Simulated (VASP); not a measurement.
# GdGa3Cu in VASP: single point with r2SCAN

Aim: the single point of GdGa3Cu with r2SCAN.

All numbers are computed with VASP 6.6.1; they aren't measurements. Logs are shortened: lines on timing, memory, paths and dates and some standing lists are left out, and cuts for length are marked.

**1. The cell of the first run**

The cell holds a disordered packing, 5 atoms: a = 4.647 Å, b = 4.073 Å, c = 5.126 Å, α = 87.26°, β = 90.87°, γ = 71.51°.

**2. Single point, r2SCAN**

File POSCAR:

```
GdGa3Cu
1.0
    4.6374450000      0.2884050000     -0.0372240000
    1.0558120000      3.8971760000      0.5345310000
   -0.0099110000     -0.4419510000      5.1069780000
Gd Cu Ga
1 1 3
Direct
    0.9668130000      0.2742070000      0.2000650000
    0.0527080000      0.7312550000      0.7678450000
    0.3739350000      0.6153540000      0.3773250000
    0.5618810000      0.9287400000      0.0518270000
    0.4103870000      0.0901460000      0.6148770000
```

File INCAR.step1:

```
SYSTEM = GdGa3Cu
PREC     = Accurate       ! precision mode
ENCUT    = 800            ! plane-wave cutoff, eV
ISMEAR   = -1             ! smearing method
SIGMA    = 0.1            ! smearing width, eV
LREAL    = .FALSE.        ! projectors in reciprocal space
LASPH    = .TRUE.         ! aspherical terms in the spheres
NELM     = 300            ! most SCF steps
NBANDS   = 42             ! bands
GGA      = PE             ! functional
ALGO     = All            ! electronic algorithm
EDIFF    = 1E-5           ! SCF threshold, eV
LWAVE    = .TRUE.         ! write WAVECAR
LCHARG   = .FALSE.        ! write CHGCAR
GGA_COMPAT= .FALSE.      
LMAXMIX  = 6              ! l up to which the mixer works
ISEARCH  = 1            
KPAR     = 4
```

File INCAR.step2:

```
SYSTEM = GdGa3Cu
PREC     = Accurate       ! precision mode
ENCUT    = 800            ! plane-wave cutoff, eV
EDIFF    = 1E-6           ! SCF threshold, eV
ISMEAR   = -1             ! smearing method
SIGMA    = 0.1            ! smearing width, eV
LREAL    = .FALSE.        ! projectors in reciprocal space
LASPH    = .TRUE.         ! aspherical terms in the spheres
NELM     = 300            ! most SCF steps
ALGO     = All            ! electronic algorithm
ISIF     = 2              ! what is computed and relaxed
LWAVE    = .FALSE.        ! write WAVECAR
LCHARG   = .FALSE.        ! write CHGCAR
METAGGA  = R2SCAN         ! meta-GGA
LMIXTAU  = .TRUE.       
NBANDS   = 42             ! bands
ISTART   = 1            
GGA_COMPAT= .FALSE.      
LMAXMIX  = 6              ! l up to which the mixer works
ISEARCH  = 1            
KPAR     = 4
```

File KPOINTS:

```
regular mesh
0
G
  4 5 4
  0 0 0
```

Potentials or basis: VASP PAW PBE potentials, release 64 (Gd, Cu, Ga_d).

Command:

```bash
cat potpaw_PBE.64/Gd/POTCAR potpaw_PBE.64/Cu/POTCAR potpaw_PBE.64/Ga_d/POTCAR > POTCAR
cp INCAR.step1 INCAR
mpirun -np 4 vasp_std > vasp.out
cp INCAR.step2 INCAR
mpirun -np 4 vasp_std > vasp.out
```

OUTCAR:

```text
SYSTEM = GdGa3Cu
   PREC = Accurate
   ENCUT = 800
   EDIFF = 1E-6
   ISMEAR = -1
   LREAL = .FALSE.
   LASPH = .TRUE.
   NELM = 300
   ISIF = 2
   METAGGA = R2SCAN
   ISTART = 1

 ion  position               nearest neighbor table
   1  0.967  0.274  0.200-   4 2.79   4 2.80   4 2.81   5 2.84   3 2.84   3 2.85   3 2.85   2 2.94
                             2 3.15
   2  0.053  0.731  0.768-   3 2.49   5 2.64   4 2.65   5 2.77   1 2.94   1 3.15
   3  0.374  0.615  0.377-   5 2.37   5 2.38   4 2.39   2 2.49   1 2.84   1 2.85   1 2.85
   4  0.562  0.929  0.052-   5 2.34   3 2.39   2 2.65   1 2.79   1 2.80   1 2.81
   5  0.410  0.090  0.615-   4 2.34   3 2.37   3 2.38   2 2.64   2 2.77   1 2.84

  LATTYP: Found a triclinic cell.
 ALAT       =     5.1260748343
 B/A-ratio  =     1.2471624018
 C/A-ratio  =     1.9007604174
 COS(alpha) =     0.0073949337
 COS(beta)  =     0.5733076027
 COS(gamma) =     0.7713967800

  Lattice vectors:

 A1 = (   0.0099110000,   0.4419510000,  -5.1069780000)
 A2 = (   1.0657230000,   4.3391270000,  -4.5724470000)
 A3 = (   2.5357320000,  -7.0639960000,  -6.2132640000)

Analysis of symmetry for initial positions (statically):
=====================================================================
 Subroutine PRICEL returns:
 Original cell was already a primitive cell.

 Routine SETGRP: Setting up the symmetry group for a
 triclinic supercell.

 Subroutine GETGRP returns: Found  1 space group operations
 (whereof  1 operations were pure point group operations)
 out of a pool of  2 trial point group operations.

The static configuration has the point symmetry C_1 .

Analysis of symmetry for dynamics (positions and initial velocities):
=====================================================================
 Subroutine PRICEL returns:
 Original cell was already a primitive cell.

 Routine SETGRP: Setting up the symmetry group for a
 triclinic supercell.

 Subroutine GETGRP returns: Found  1 space group operations
 (whereof  1 operations were pure point group operations)
 out of a pool of  2 trial point group operations.

The dynamic configuration has the point symmetry C_1 .

 Subroutine INISYM returns: Found  1 space group operations
 (whereof  1 operations are pure point group operations),
 and found     1 'primitive' translations

----------------------------------------------------------------------------------------

                                     Primitive cell

  volume of cell :      91.8530

  direct lattice vectors                    reciprocal lattice vectors
[... 97 lines left out ...]
   IBRION =     -1    ionic relax: 0-MD 1-quasi-New 2-CG
   NFREE  =      0    steps in history (QN), initial steepest desc. (CG)
   ISIF   =      2    stress and relaxation
   ISYM   =      2    0-nonsym 1-usesym 2-fastsym
   POTIM  = 0.5000    time-step for ionic-motion
   TEBEG  =    0.0;   TEEND  =   0.0 temperature during run
   PSTRESS=    0.0 pullay stress
   NELECT =      68.0000    total number of electrons
   NUPDOWN=      -1.0000    fix difference up-down
   EMIN   =  10.00;   EMAX   =-10.00  energy-range for DOS
   EFERMI =   0.00;   METHOD = LEGACY
   ISMEAR =    -1;   SIGMA  =   0.10  broadening in eV -4-tet -1-fermi 0-gaus
   EFERMI_NEDOS =   21; number of points for ismear=-14 and -15
   IALGO  =     58    algorithm
   IMIX   =      4    mixing-type and parameters
     AMIX     =   0.40;   BMIX     =  1.00
     AMIX_MAG =   1.60;   BMIX_MAG =  1.00
  volume/ion in A,a.u.               =      18.37       123.97
  Fermi-wavevector in a.u.,A,eV,Ry     =   1.480972  2.798631 29.841347  2.193277
  Thomas-Fermi vector in A             =   2.594940
   LORBIT       =      0    0 simple, 1 ext, 2 COOP (PROOUT), +10 PAW based schemes
   METAGGA = R2SCAN    functional components
   LHFCALC =     F    Hartree Fock is set to
   AEXX    =    0.0000 exact exchange contribution
   IVDW    =     0    specifies the selected vdW correction
   LEPSILON=     F    determine dielectric tensor
   LRPA    =     F    only Hartree local field effects (RPA)
 non-spin polarized calculation
  energy-cutoff  :      800.00
  volume of cell :       91.85
 maximum number of plane-waves:      4740
 NGX is ok and might be reduce to    48

 number of electron      68.0000007 magnetization

 Free energy of the ion-electron system (eV)
  ---------------------------------------------------
  ext. energy  EPLUGINS =         0.00000000
  ---------------------------------------------------
  free energy    TOTEN  =       -77.84168144 eV

  energy without entropy =      -77.72858588  energy(sigma->0) =      -77.78513366

 E-fermi :   5.3520     XC(G=0): -12.1734

 val. band max:        5.3452419163   @ k =   0.5000   0.4000   0.0000
 cond. band min:       5.3873613607   @ k =   0.0000   0.2000   0.2500
 fundamental gap:      0.0421194444
 Fermi energy:         5.3520441612

 k-point     1 :       0.0000    0.0000    0.0000
  band No.  band energies     occupation
      1     -37.9559      2.00000
      2     -15.8348      2.00000
      3     -15.6063      2.00000
      4     -15.5305      2.00000
      5     -10.6268      2.00000
      6     -10.5182      2.00000
[... 1069 lines left out ...]
     41       8.2518      0.00000
     42       9.2235      0.00000

 [... further k-points ...]

------------------------ aborting loop because EDIFF is reached ----------------------------------------

  FORCE on cell =-STRESS in cart. coord.  units (eV):
  Direction    XX          YY          ZZ          XY          YZ          ZX
  --------------------------------------------------------------------------------------
  -------------------------------------------------------------------------------------
  Total        4.8685833      9.6354343      4.5926677     -0.2761242     -1.0452526      1.7619366
  in kB       84.9219661    168.0694296     80.1092106     -4.8163924    -18.2321828     30.7331953
  external PRESSURE =     111.0335354 kB  Pullay stress =       0.0000000 kB

 VOLUME and BASIS-vectors are now :
 -----------------------------------------------------------------------------
  energy-cutoff  :      800.00
  volume of cell :       91.85
      direct lattice vectors                 reciprocal lattice vectors
     4.637445000  0.288405000 -0.037224000     0.219252911 -0.058760289 -0.004659537
     1.055812000  3.897176000  0.534531000    -0.015856068  0.257835577  0.022281972
    -0.009911000 -0.441951000  5.106978000     0.003257706 -0.027415117  0.193444371

 POSITION                                       TOTAL-FORCE (eV/Angst)
 -----------------------------------------------------------------------------------
      4.77107      1.25905      1.13231        -0.335986     -0.193142     -0.167977
      1.00889      2.52568      4.31028        -0.212560      0.415186     -0.116583
      2.38006      2.33923      2.24200        -0.456903     -0.449363     -0.005008
      3.58575      3.75861      0.74020         0.516102      0.033482     -0.697767
      1.99223      0.19793      3.17307         0.489347      0.193836      0.987336
 -----------------------------------------------------------------------------------
    total drift:                                0.001101     -0.003466      0.000553

  FREE ENERGIE OF THE ION-ELECTRON SYSTEM (eV)
  ---------------------------------------------------
  free  energy   TOTEN  =       -77.8416814356 eV

  energy  without entropy=      -77.7285648368  energy(sigma->0) =      -77.78512314
```

OUTCAR.step1:

```text
SYSTEM = GdGa3Cu
   PREC = Accurate
   ENCUT = 800
   ISMEAR = -1
   LREAL = .FALSE.
   LASPH = .TRUE.
[... 1318 lines left out ...]
      2.38006      2.33923      2.24200        -0.542329     -0.493377     -0.172497
      3.58575      3.75861      0.74020         0.647092      0.079400     -0.429421
      1.99223      0.19793      3.17307         0.437212      0.287321      0.883037
 -----------------------------------------------------------------------------------
    total drift:                                0.001190     -0.001051      0.001406

  FREE ENERGIE OF THE ION-ELECTRON SYSTEM (eV)
  ---------------------------------------------------
  free  energy   TOTEN  =       -16.6399445220 eV

  energy  without entropy=      -15.8332239868  energy(sigma->0) =      -16.23658425
```

OSZICAR.step1:

```text
N       E                     dE             d eps       ncg     rms           ort
DAV:   1     0.592000693309E+03    0.59200E+03   -0.38446E+04  1764   0.957E+03
DAV:   2     0.120013042957E+03   -0.47199E+03   -0.44849E+03  1764   0.901E+02
DAV:   3    -0.156173195038E+01   -0.12157E+03   -0.11639E+03  1764   0.283E+02
[... 16 lines left out ...]
CGA: 145    -0.166399006486E+02   -0.30090E-05   -0.31397E-05  1764   0.624E-04   0.158E-05
CGA: 146    -0.166399131127E+02   -0.12464E-04   -0.12566E-04  1764   0.105E-03  -0.147E-05
CGA: 147    -0.166399273116E+02   -0.14199E-04   -0.14212E-04  1764   0.832E-04  -0.198E-05
CGA: 148    -0.166399302780E+02   -0.29665E-05   -0.29760E-05  1764   0.375E-04   0.457E-05
CGA: 149    -0.166399413554E+02   -0.11077E-04   -0.10892E-04  1764   0.657E-04   0.115E-05
CGA: 150    -0.166399445220E+02   -0.31666E-05   -0.30253E-05  1764   0.488E-04  -0.149E-05
   1 F= -.16639945E+02 E0= -.16236584E+02  d E =-.806721E+00
```

It took 25 min on 4 MPI ranks of Intel Xeon 6975P-C (Granite Rapids), shared host; peak memory 0.81 GiB.

Results:

```yaml
Free_energy: -77.8417 eV
Pressure: 11.1 GPa
Largest_force: 1.119 eV/Å
Band_gap_on_the_k_mesh: zero (bands 34 and 35 overlap by 0.49 eV)
```

Forces on the atoms (eV/Å):
```
Gd  -0.336 -0.193 -0.168
Cu  -0.213  0.415 -0.117
Ga  -0.457 -0.449 -0.005
Ga   0.516  0.033 -0.698
Ga   0.489  0.194  0.987
```

Levels at points of the mesh, in eV from the Fermi level:
```
           k point  band 30  band 31  band 32  band 33  band 34  band 35  band 36  band 37  band 38  band 39
(0.00, 0.00, 0.00)    -1.12    -0.57    -0.49    -0.45    -0.38     0.75     1.56     1.63     1.73     2.09
(0.50, 0.00, 0.00)    -0.95    -0.70    -0.51    -0.46    -0.31     0.16     0.91     1.58     1.75     1.80
(0.00, 0.00, 0.50)    -0.68    -0.53    -0.43    -0.16     0.29     0.84     0.89     1.10     1.62     1.78
(0.50, 0.00, 0.50)    -0.75    -0.54    -0.52    -0.43     0.13     0.99     1.45     1.63     1.96     2.36
```

Caveat: the PAW data sets were made with another functional, which shifts forces and pressure a little; spin-orbit coupling is left out, which moves the levels of the heavy elements; semilocal functionals describe open f shells poorly, which spoils levels, moments and volumes. Spin polarisation is off, so any magnetic state and its effect on volume and gap are missing.

The gap in the log of VASP goes by the Fermi energy; the results here count the filled bands.